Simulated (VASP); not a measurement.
Input of a VASP 6.6.1 run:

Contents of INCAR:

```
ALGO     = Normal         # electronic algorithm
EDIFF    = 1E-6           # SCF threshold, eV
ENCUT    = 520            # plane-wave cutoff, eV
GGA      = PE             # functional
ISIF     = 2              # what is computed and relaxed
ISMEAR   = 0              # smearing method
LASPH    = True           # aspherical terms in the spheres
LCHARG   = False          # write CHGCAR
LREAL    = False          # projectors in reciprocal space
LWAVE    = False          # write WAVECAR
NBANDS   = 11             # bands
NELM     = 80             # most SCF steps
PREC     = Accurate       # precision mode
SIGMA    = 0.01           # smearing width, eV
```

File KPOINTS:

```
k-points
0
Gamma
  4 4 4
```

POSCAR

```
BeTe
1.0
    0.0133992450      2.8278797543      2.8278797543
    2.8278797543      0.0133992450      2.8278797543
    2.8278797543      2.8278797543      0.0133992450
Be Te
1 1
Direct
    0.0002644529      0.0002644529      0.0002644529
    0.2497355471      0.2497355471      0.2497355471
```

Potentials or basis: VASP PAW PBE potentials, release 64 (Be, Te).

The run is started by

```bash
$ cat potpaw_PBE.64/Be/POTCAR potpaw_PBE.64/Te/POTCAR > POTCAR
$ mpirun -np 1 vasp_std > vasp.out
```

(1) What does it give for the band gap on the k mesh?

(2) What does it give for the pressure?

## Answers

(1) 1.96 eV, indirect (least direct gap 3.52 eV).

(2) 1.2 GPa.

Caveat: the k points lie up to 0.48 Å⁻¹ apart; the cell differs from its parent crystal (epitaxial 111 strain -0.5%); spin-orbit coupling is left out, which moves the levels of the heavy elements.

Timing: the PBE single point behind this (2 atoms in its input) took 5.8 s of wall time on one MPI rank of Intel Xeon 6975P-C (Granite Rapids). The host was shared with other jobs, which can slow a run.
